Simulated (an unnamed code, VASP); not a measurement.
One calculation of Ta2Si, two programs

```
CELL_PARAMETERS angstrom
-3.13522 3.04903 2.53351
3.09348 -3.04354 2.47573
3.13037 3.03869 -2.52679
ATOMIC_POSITIONS crystal
Ta 0.65506 0.80065 0.51601
Ta 0.82878 0.35081 0.16099
Ta 0.38031 0.16845 0.51098
Ta 0.17597 0.69160 0.84120
Si 0.26973 0.26048 0.98905
Si 0.77220 0.78476 0.99776
```

Change from the starting cell: kmesh displaced: [2, 2, 2] Gamma-centred.

Alike in both runs: task single point; functional PBEsol; k mesh 2 × 2 × 2; occupations gaussian, width 0.1 eV; no spin polarisation.

|  | VASP | unnamed code |
| --- | --- | --- |
| version | VASP 6.6.1 | unnamed code |
| potentials or method | VASP PAW PBE potentials, release 64 (Ta_pv, Si) | scalar-relativistic, plane waves, PAW |
| plane-wave cutoff (eV) | 520 | 420 |
| valence electrons in the cell | 52 | 60 |

The unnamed code gave:

| Quantity | Value |
| --- | --- |
| gap on the k mesh at the Fermi level (eV) | none |
| pressure (GPa) | 6.0 |
| traceless stress, the component that is largest in VASP (GPa) | 5.61 |
| rms of the force components (eV/Å) | 1.498 |

Problem. Which values does VASP return?

Solution. gap on the k mesh at the Fermi level (eV): none; pressure (GPa): 6.3; traceless stress, the component that is largest in VASP (GPa): 5.63; rms of the force components (eV/Å): 1.504.

VASP's potentials were made for PBE, not for PBEsol. Atom by atom the forces differ by 0.009 eV/Å (rms over components). A gap of «none» marks a metal or a gap that the smearing closes. The functional is the same, so the differences come from potentials, cutoffs and numerics. VASP's potentials hold 52 valence electrons a cell and the unnamed code's 60, so a difference there can come from the potentials and not from the codes.

The k mesh is coarse, so the values compare programs but aren't converged. Spin-orbit coupling is off throughout.

Time and hardware:

- unnamed code: 4.8 s of wall time on 1 thread of an Intel Xeon at 2.5 GHz (Skylake/Cascade Lake), started by `dft run input.yaml --threads 1 --pin off --max-ram 2560MiB --backend cpu --events-out ev --progress --plain --runs-dir out`.

Each run was timed once on a host shared with other jobs, which can slow it. A run may also have computed things that aren't shown. The unnamed code was a development build. These times show the scale of the cost.
